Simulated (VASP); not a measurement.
Crystal: ZnSe.

```xyz
2
Lattice="0.0000 2.8324 2.8324 2.8324 0.0000 2.8324 2.8324 2.8324 0.0000" Properties=species:S:1:pos:R:3 pbc="T T T"
Zn    0.0000    0.0000    0.0000
Se    1.4162    1.4162    1.4162
```

Base run:

| Item | Value |
| --- | --- |
| Program | VASP 6.6.1 |
| Functional | PBE |
| Potentials or basis | VASP PAW PBE potentials, release 64 (Zn, Se) |
| Cutoff | 500 eV |
| k mesh | 6 × 6 × 6 |
| Occupations | methfessel-paxton, width 0.001 eV |
| Spin | no spin polarisation |

Its results: band gap on the k mesh 1.29 eV; pressure 2.5 GPa.

Question: The run is repeated on the same cell with these changes: functional from PBE to r2SCAN; cutoff from 500 eV to 550 eV; occupations from methfessel-paxton, width 0.001 eV to gaussian, width 0.01 eV. What comes out?

Answer: Band gap on the k mesh 1.87 eV; pressure 0.1 GPa.

Caveats: the PAW data sets were made with another functional, which shifts forces and pressure a little (at least some runs).

Wall-clock times with 2 atoms in the input: PBE single point, 22 s; r2SCAN single point, 64 s. They ran on one MPI rank of Intel Xeon 8481C. Launch command: `mpirun -np 1 vasp_std > vasp.out`. The times give a sense of scale, and aren't a controlled comparison. The hosts were shared with other jobs.
